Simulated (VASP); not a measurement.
AlN: relaxation of cell and atoms with PBEsol

AlN:

```xyz
2
Lattice="0.0000 1.9781 1.9781 1.9781 0.0000 1.9781 1.9781 1.9781 0.0000" Properties=species:S:1:pos:R:3 pbc="T T T"
Al    1.9781    1.9781    1.9781
N     0.0000    0.0000    0.0000
```

```
Program                : VASP 6.6.1
Task                   : relaxation of cell and atoms
Functional             : PBEsol
Potentials or basis    : VASP PAW PBE potentials, release 64 (Al, N)
Cutoff                 : 600 eV
k mesh                 : 10 × 10 × 10
Occupations            : gaussian, width 0.02 eV
Spin                   : no spin polarisation
Target pressure        : 20 GPa
Dipole correction      : no
Further INCAR settings : ALGO = Normal; EDIFF = 1e-07; IBRION = 2; EDIFFG = -0.002; NSW = 100; ISIF = 3
```

* Relaxed volume: 7.74 Å³/atom
* Relaxed cell: a = 2.797 Å, b = 2.797 Å, c = 2.797 Å, α = 60.00°, β = 60.00°, γ = 60.00°
* Space group after relaxing (to 0.1 Å): Fm-3m (No. 225)
* Energy change on relaxing (the run minimises the enthalpy): +0.6 meV/atom
* Ionic steps: 3
* Pressure after relaxing: 20.0 GPa
* Band gap on the k mesh: 5.01 eV (least direct gap 6.65 eV)

Step by step:
```
step  energy change (eV)  largest force (eV/Å)  pressure (GPa)  volume (Å³)
   1              0.0000                0.0000           19.81        15.48
   2              0.0026                0.0000           20.26        15.46
   3              0.0011                0.0000           20.01        15.47
```

Final structure:
```yaml
crystal:
  lattice:
    - [0.00000, 1.97774, 1.97774]
    - [1.97774, 0.00000, 1.97774]
    - [1.97774, 1.97774, 0.00000]
  atoms:
    - { symbol: Al, position: [0.50000, 0.50000, 0.50000] }
    - { symbol: N, position: [0.00000, 0.00000, 0.00000] }
```

Levels at points of the mesh, in eV from the valence-band top:
| k point | band 2 | band 3 | band 4 | band 5 | band 6 | band 7 |
| --- | --- | --- | --- | --- | --- | --- |
| (0.00, 0.00, 0.00) | 0.00 | 0.00 | 0.00 | 6.65 | 12.23 | 12.23 |
| (0.50, 0.00, 0.00) | -8.80 | -1.22 | -1.22 | 6.47 | 11.44 | 11.44 |
| (0.50, 0.50, 0.00) | -7.90 | -3.00 | -3.00 | 5.01 | 5.20 | 14.79 |

It took 6.7 s on 1 thread of Intel Xeon 8259CL, with other jobs on the host, peak memory 0.13 GiB.

Caveat: the cell is relaxed towards a set pressure, so the run minimises the enthalpy, not the energy; the PAW data sets were made with another functional, which shifts forces and pressure a little. A k mesh can miss the band edges.
